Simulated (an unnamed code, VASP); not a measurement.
## TaN: VASP beside the unnamed code

```xyz
6
Lattice="5.1960 0.0000 0.0000 -2.5980 4.4999 0.0000 0.0000 0.0000 2.9110" Properties=species:S:1:pos:R:3 pbc="T T T"
Ta    0.0000    0.0000    0.0000
Ta    2.5980    1.5000    1.4555
Ta    0.0000    2.9999    1.4555
N    -1.0206    1.7678    0.0000
N     1.5774    2.7321    0.0000
N     2.0412    0.0000    0.0000
```

Alike in both runs: functional r2SCAN; k mesh 5 × 5 × 7; occupations fermi-dirac, width 0.05 eV; non-collinear spin, spin-orbit coupling.

|  | VASP | unnamed code |
| --- | --- | --- |
| version | VASP 6.6.1 | unnamed code |
| potentials or method | VASP PAW PBE potentials, release 64 (Ta_pv, N) | unnamed-code PAW |
| plane-wave cutoff (eV) | 520 | 500 |
| valence electrons in the cell | 48 | 54 |
| task | single point | band structure |

The unnamed code gave:

| Quantity | Value |
| --- | --- |
| pressure (GPa) | -0.1 |
| traceless stress, the component that is largest in VASP (GPa) | -0.22 |
| rms of the force components (eV/Å) | 0.025 |

Question: Which values does VASP return?

Answer: Pressure (GPa): 2.2; traceless stress, the component that is largest in VASP (GPa): -0.32; rms of the force components (eV/Å): 0.024.

VASP's potentials were made for PBE, not for r2SCAN. Atom by atom the forces differ by 0.001 eV/Å (rms over components). The functional is the same, so the differences come from potentials, cutoffs and numerics. VASP's potentials hold 48 valence electrons a cell and the unnamed code's 54, so a difference there can come from the potentials and not from the codes.

Run times:

- unnamed code: 195 s of wall time on 1 thread of an Intel Xeon at 2.3 GHz, started by `dft run input.yaml --threads 1 --pin off --max-ram 3584MiB --backend cpu --events-out ev --progress --plain --runs-dir out`.

Each time is that of a single run on a shared host, so it is rough. A run may also have computed things that aren't shown. The unnamed code was a development build.
